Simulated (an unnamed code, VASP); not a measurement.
**HfO2: VASP beside the unnamed code**

```
CELL_PARAMETERS angstrom
4.83820 0.00000 0.00000
0.00000 4.83820 0.00000
0.00000 0.00000 3.22035
ATOMIC_POSITIONS crystal
Hf 0.02192 0.97808 0.00000
Hf 0.50000 0.50000 0.50000
O 0.19492 0.80508 0.50000
O 0.30508 0.30508 0.00000
O 0.69492 0.69492 0.00000
O 0.80508 0.19492 0.50000
```

Alike in both runs: task single point; functional r2SCAN; k mesh 6 × 6 × 8; occupations gaussian, width 0.05 eV; no spin polarisation.

|  | VASP | unnamed code |
| --- | --- | --- |
| version | VASP 6.6.1 | unnamed code |
| potentials or method | VASP PAW PBE potentials, release 64 (Hf_pv, O) | scalar-relativistic, plane waves, PAW |
| plane-wave cutoff (eV) | 660 | 500 |
| valence electrons in the cell | 44 | 76 |

```tsv
	VASP	unnamed code	unnamed code less VASP
gap on the k mesh at the Fermi level (eV)	4.26	4.30	+0.043
least direct gap on the mesh (eV)	4.26	4.30	+0.043
pressure (GPa)	-2.6	0.8	+3.41
traceless stress, the component that is largest in VASP (GPa)	1.86	2.43	+0.566
rms of the force components (eV/Å)	0.918	0.923	+0.0053
```

VASP's potentials were made for PBE, not for r2SCAN. Atom by atom the forces differ by 0.025 eV/Å (rms over components). With one functional, cell and mesh, what is left measures potentials, basis and numerics. VASP's potentials hold 44 valence electrons a cell and the unnamed code's 76, so a difference there can come from the potentials and not from the codes.

Spin-orbit coupling is off throughout.

Run times:

- unnamed code: 64 s of wall time on 1 thread of an Intel Xeon Platinum 8259CL (Skylake/Cascade Lake), started by `dft run input.yaml --threads 1 --pin off --max-ram 2560MiB --backend cpu --events-out ev --progress --plain --runs-dir out`.

Each time is that of a single run on a shared host, so it is rough. A time includes anything else that the run computed. The unnamed code was a development build.
